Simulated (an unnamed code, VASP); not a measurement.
# TaN: VASP beside the unnamed code

POSCAR

```
TaN
1.0
    2.9379988584      0.0550874786      0.0000000000
   -1.4212922733      2.5168379084      0.0000000000
    0.0000000000      0.0000000000      2.8830000000
Ta N
1 1
Direct
    0.3333333333      0.6666666667      0.5000000000
    0.0000000000      0.0000000000      0.0000000000
```

INCAR.step1

```
ALGO = Normal ; EDIFF = 1E-4
ENCUT = 520 ; GGA = PE
ISMEAR = 0 ; LASPH = T
LCHARG = F ; LREAL = F
LWAVE = T ; NBANDS = 15
NELM = 80 ; PREC = Accurate
SIGMA = 0.15
```

The input INCAR.step2:

```
ALGO = Normal ; EDIFF = 1E-6
ENCUT = 520 ; ISIF = 2
ISMEAR = 0 ; ISTART = 1
LASPH = T ; LCHARG = F
LMIXTAU = T ; LREAL = F
LWAVE = F ; METAGGA = R2SCAN
NBANDS = 15 ; NELM = 80
PREC = Accurate ; SIGMA = 0.15
```

The input KPOINTS:

```
k-points
0
Gamma
  18 18 16
```

Input for the unnamed code:

```yaml
crystal:
  lattice:
    - [2.9379988584, 0.0550874786, 0.0]
    - [-1.4212922733, 2.5168379084, 0.0]
    - [0.0, 0.0, 2.883]
  atoms:
    - { symbol: Ta, position: [0.3333333333, 0.6666666667, 0.5] }
    - { symbol: "N", position: [0.0, 0.0, 0.0] }
basis:
  ecutwfc: 500
kpoints:
  mp_grid: { grid: [18, 18, 16] }
hamiltonian:
  xc: r2scan
scf:
  occupations: { method: gaussian, width: 0.15 }
output:
  forces: true
  stress: true
  eigenvalues: true
```

Change from the starting cell: strain +0.0375 x Voigt [0, 0, 0, 0, 0, 1], atoms carried along.

Alike in both runs: task single point; functional r2SCAN; k mesh 18 × 18 × 16; occupations gaussian, width 0.15 eV; no spin polarisation.

|  | VASP | unnamed code |
| --- | --- | --- |
| version | VASP 6.6.1 | unnamed code |
| potentials or method | VASP PAW PBE potentials, release 64 (Ta_pv, N) | scalar-relativistic, plane waves, PAW |
| plane-wave cutoff (eV) | 520 | 500 |
| valence electrons in the cell | 16 | 18 |

```tsv
	VASP	unnamed code	unnamed code less VASP
gap on the k mesh at the Fermi level (eV)	none	none	-
pressure (GPa)	1.8	0.2	-1.60
traceless stress, the component that is largest in VASP (GPa)	-9.03	-9.03	-0.002
rms of the force components (eV/Å)	0.032	0.030	-0.0026
```

VASP's potentials were made for PBE, not for r2SCAN. Atom by atom the forces differ by 0.003 eV/Å (rms over components). A gap of «none» marks a metal or a gap that the smearing closes. VASP's potentials hold 16 valence electrons a cell and the unnamed code's 18, so a difference there can come from the potentials and not from the codes.

Spin-orbit coupling is off throughout.

How long it took:

|  | VASP | unnamed code |
| --- | --- | --- |
| wall time | not given | 34 s |
| run on | 1 core | 1 thread |
| processor | Intel Xeon Platinum 8259CL (Skylake/Cascade Lake) | Intel Xeon 6975P-C (Granite Rapids) |
| launch command | `mpirun -np 1 vasp_std > vasp.out` | `dft run input.yaml --threads 1 --pin off --max-ram 2560MiB --backend cpu --events-out ev --progress --plain --runs-dir out` |

Each run was timed once on a shared host, so it is rough. A time includes anything else that the run computed. The unnamed code was a development build. These times show the scale of the cost.
